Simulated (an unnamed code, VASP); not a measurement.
InSe: VASP beside the unnamed code

```
In Se
1.0
     5.52991   -1.93284    0.06409
     5.52991    1.93284    0.06409
    -1.58333    0.00000    4.12537
In Se
2 2
Direct
  0.11358 0.11358 0.96552
  0.88642 0.88642 0.03448
  0.34664 0.34664 0.38529
  0.65336 0.65336 0.61471
```

Change from the starting cell: hydrostatic strain -5.9%.

Alike in both runs: task single point; functional r2SCAN; k mesh 6 × 6 × 6; no spin polarisation.

```csv
,VASP,unnamed code
version,VASP 6.6.1,unnamed code
potentials or method,"VASP PAW PBE potentials, release 64 (In_d, Se)","plane waves, PAW"
plane-wave cutoff (eV),520,500
occupations,"gaussian, width 0.01 eV",fixed
valence electrons in the cell,38,58
```

```csv
,VASP,unnamed code,unnamed code less VASP
gap on the k mesh at the Fermi level (eV),1.35,1.35,+0.004
pressure (GPa),13.4,13.3,-0.12
"traceless stress, the component that is largest in VASP (GPa)",4.25,4.25,-0.006
rms of the force components (eV/Å),0.004,0.012,+0.0078
```

VASP's potentials were made for PBE, not for r2SCAN. Atom by atom the forces differ by 0.008 eV/Å (rms over components). VASP's potentials hold 38 valence electrons a cell and the unnamed code's 58, so a difference there can come from the potentials and not from the codes.

How long it took:

|  | VASP | unnamed code |
| --- | --- | --- |
| wall time | not given | 18 s |
| run on | 1 core | 4 threads |
| processor | Intel Xeon 6975P-C (Granite Rapids) | Intel Xeon at 2.5 GHz (Skylake/Cascade Lake) |
| launch command | `mpirun -np 1 vasp_std > vasp.out` | `dft run input.yaml --threads 4 --pin off --max-ram 4608MiB --backend cpu --events-out ev --progress --plain --runs-dir out` |

Each time is that of a single run on a shared host, so it is rough. A time includes anything else that the run computed. The unnamed code was a development build.
